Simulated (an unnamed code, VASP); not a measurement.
**BaZrO3 in VASP and in the unnamed code**

Contents of INCAR:

```
ALGO = Normal ; EDIFF = 1E-6
ENCUT = 520 ; GGA = PE
GGA_COMPAT = F ; ISIF = 2
ISMEAR = 0 ; LASPH = T
LCHARG = T ; LMAXMIX = 4
LNONCOLLINEAR = T ; LORBIT = 11
LORBMOM = T ; LREAL = F
LSORBIT = T ; LVHAR = T
LWAVE = F ; MAGMOM = 0 0 0 0 0 0 0 0 0 0 0 0 0 0 0
NBANDS = 55 ; NELM = 150
PREC = Accurate ; SIGMA = 0.05
```

Contents of KPOINTS:

```
k-points
0
Gamma
  6 6 6
```

File POSCAR:

```
BaZrO3
1.0
    4.1700438991      0.0000000000      0.0000000000
    0.0000000000      4.1700438991      0.0000000000
    0.0000000000      0.0000000000      4.1700438991
Ba Zr O
1 1 3
Direct
    0.0000000000      0.0000000000      0.0000000000
    0.5000000000      0.5000000000      0.5000000000
    0.0000000000      0.5000000000      0.5000000000
    0.5000000000      0.5000000000      0.0000000000
    0.5000000000      0.0000000000      0.5000000000
```

Input for the unnamed code:

```yaml
crystal:
  lattice:
    - [4.1700438991, 0.0, 0.0]
    - [0.0, 4.1700438991, 0.0]
    - [0.0, 0.0, 4.1700438991]
  atoms:
    - { symbol: Ba, position: [0.0, 0.0, 0.0] }
    - { symbol: Zr, position: [0.5, 0.5, 0.5] }
    - { symbol: O, position: [0.0, 0.5, 0.5] }
    - { symbol: O, position: [0.5, 0.5, 0.0] }
    - { symbol: O, position: [0.5, 0.0, 0.5] }
basis:
  ecutwfc: 420
  ecutrho_ratio: 4
kpoints:
  mp_grid: { grid: [6, 6, 6] }
hamiltonian:
  xc: pbe
scf:
  occupations: { method: gaussian, width: 0.05 }
output:
  forces: true
  stress: true
  eigenvalues: true
  populations: true
magnetization:
  noncollinear: true
  spin_orbit: true
```

Alike in both runs: task single point; functional PBE; k mesh 6 × 6 × 6; occupations gaussian, width 0.05 eV; non-collinear spin, spin-orbit coupling.

|  | VASP | unnamed code |
| --- | --- | --- |
| version | VASP 6.6.1 | unnamed code |
| potentials or method | VASP PAW PBE potentials, release 64 (Ba_sv, Zr_sv, O) | plane waves, PAW |
| plane-wave cutoff (eV) | 520 | 420 |
| valence electrons in the cell | 40 | 40 |

|  | VASP | unnamed code | unnamed code less VASP |
| --- | --- | --- | --- |
| pressure (GPa) | 7.8 | 6.7 | -1.12 |

Time and hardware:

|  | VASP | unnamed code |
| --- | --- | --- |
| wall time | not given | 9.1 s |
| run on | 1 core | 4 threads |
| processor | AMD EPYC 9R45 (Zen 5) | Arm Neoverse N1 |
| launch command | `mpirun -np 1 vasp_ncl > vasp.out` | `dft run input.yaml --threads 4 --pin off --max-ram 7168MiB --backend cpu --events-out ev --progress --plain --runs-dir out` |

Each time is that of a single run on a shared host, so it is rough. A run may also have computed things that aren't shown. The unnamed code was a development build. These times show the scale of the cost.
